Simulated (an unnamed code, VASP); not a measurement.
**B6I: VASP beside the unnamed code**

INCAR

```
ALGO = Normal
EDIFF = 1E-6
EDIFFG = -0.04
ENCUT = 600
GGA = PE
IBRION = 2
ISIF = 3
ISMEAR = 0
LASPH = True
LCHARG = False
LREAL = False
LWAVE = False
NELM = 80
NSW = 90
PREC = Accurate
SIGMA = 0.1
```

File KPOINTS:

```
k-points
0
Gamma
  6 6 4
```

File POSCAR:

```
B6I
1.0
    5.3841635000      0.0000000000      0.0000000000
   -2.6920817500      4.6628223700      0.0000000000
    0.0000000000      0.0000000000      3.8027163700
B I
6 1
Direct
    0.3333333300      0.6666666700      0.5000000000
    0.6666666700      0.3333333300      0.5000000000
    0.5000000000      0.0000000000      0.5000000000
    0.0000000000      0.5000000000      0.5000000000
    0.5000000000      0.5000000000      0.5000000000
    0.0000000000      0.0000000000      0.5000000000
    0.0000000000      0.0000000000      0.0000000000
```

Input for the unnamed code:

```yaml
crystal:
  lattice:
    - [5.3841635, 0.0, 0.0]
    - [-2.69208175, 4.66282237, 0.0]
    - [0.0, 0.0, 3.80271637]
  atoms:
    - { symbol: B, position: [0.33333333, 0.66666667, 0.5] }
    - { symbol: B, position: [0.66666667, 0.33333333, 0.5] }
    - { symbol: B, position: [0.5, 0.0, 0.5] }
    - { symbol: B, position: [0.0, 0.5, 0.5] }
    - { symbol: B, position: [0.5, 0.5, 0.5] }
    - { symbol: B, position: [0.0, 0.0, 0.5] }
    - { symbol: I, position: [0.0, 0.0, 0.0] }
basis:
  ecutwfc: 420
kpoints:
  mp_grid: { grid: [6, 6, 4] }
hamiltonian:
  xc: pbe
scf:
  occupations: { method: gaussian, width: 0.1 }
  lower_state_search: "off"
output:
  forces: true
  stress: true
  eigenvalues: true
relax:
  adjacent_minimum: "off"
  f_tol: 0.04
  max_steps: 70
  cell: { stress_tol: 0.4 }
```

Alike in both runs: task relaxation of cell and atoms; functional PBE; k mesh 6 × 6 × 4; occupations gaussian, width 0.1 eV; no spin polarisation.

|  | VASP | unnamed code |
| --- | --- | --- |
| version | VASP 6.6.1 | unnamed code |
| potentials or method | VASP PAW PBE potentials, release 64 (B, I), cutoff 600 eV | scalar-relativistic, plane waves, PAW |
| valence electrons in the cell | 25 | 35 |

VASP gave:

- gap on the k mesh at the Fermi level, each at its own relaxed structure (eV): none
- relaxed volume (Å³/atom): 17.76
- relaxed length of the cell vector where the two differ most in proportion (Å): 4.695

Q: Which values does the unnamed code return?

A: gap on the k mesh at the Fermi level, each at its own relaxed structure (eV): none; relaxed volume (Å³/atom): 17.74; relaxed length of the cell vector where the two differ most in proportion (Å): 4.685.

A gap of «none» marks a metal or a gap that the smearing closes. VASP's potentials hold 25 valence electrons a cell and the unnamed code's 35, so a difference there can come from the potentials and not from the codes.

The k mesh is coarse, so the values compare programs but aren't converged. Spin-orbit coupling is off throughout. Noted on VASP's run: the volume moved by over 15 %.

How long it took:

- unnamed code: 20 s of wall time on 1 thread of an Intel Xeon 6975P-C (Granite Rapids), started by `dft run input.yaml --threads 1 --pin off --max-ram 2560MiB --backend cpu --events-out ev --progress --plain --runs-dir out`.

Each run was timed once on a shared host, so it is rough. The unnamed code's time covers its whole relaxation, of 10 steps. The unnamed code was a development build.
